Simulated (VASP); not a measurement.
## SrSiNi: single point with LDA

The system is SrSiNi.

```
CELL_PARAMETERS angstrom
3.98502 0.00000 0.00000
-1.99251 3.45112 0.00000
0.00000 0.00000 4.75598
ATOMIC_POSITIONS crystal
Sr 0.00000 0.00000 0.00000
Si 0.33333 0.66667 0.50000
Ni 0.66667 0.33333 0.50000
```

| Quantity | Value |
| --- | --- |
| Program | VASP 6.6.1 |
| Task | single point |
| Functional | LDA |
| Potentials or basis | VASP PAW LDA potentials, release 64 (Sr_sv, Si, Ni) |
| Cutoff | 600 eV |
| k mesh | 10 × 10 × 7 |
| Occupations | fermi-dirac, width 0.05 eV |
| Spin | collinear spin, ferromagnetic start |
| Starting moments | [0.0, 0.0, 1.5] μB |

```json
{
  "Pressure": "-4.8 GPa",
  "Band gap on the k mesh": "zero (filled and empty bands overlap)",
  "Net moment": "0.00 μB per cell",
  "Valence electrons inside the program's atomic spheres": "Sr 8.02; Si 1.66; Ni 9.35"
}
```

Stress tensor (GPa, compression positive):
```
-5.05  0.00  0.00
 0.00 -5.05  0.00
 0.00  0.00 -4.22
```

Levels at points of the mesh, in eV from the Fermi level:
Spin up:
```
           k point  band 9  band 10  band 11  band 12  band 13  band 14  band 15  band 16
(0.00, 0.00, 0.00)   -1.49    -1.49    -0.77     1.04     1.83     1.83     4.01     5.17
(0.50, 0.00, 0.00)   -1.84    -1.64    -1.63     0.06     0.41     1.37     3.67     4.49
```
Spin down:
```
           k point  band 9  band 10  band 11  band 12  band 13  band 14  band 15  band 16
(0.00, 0.00, 0.00)   -1.50    -1.50    -0.77     1.04     1.83     1.83     4.01     5.17
(0.50, 0.00, 0.00)   -1.84    -1.64    -1.63     0.06     0.41     1.37     3.67     4.49
```

It took 120 s on 1 thread of Intel(R) Xeon(R) 6975P-C (Granite Rapids), on a shared host, peak memory 0.3 GiB.

Caveat: the cell stands under tension; the moments typed at the start vanished in this run.
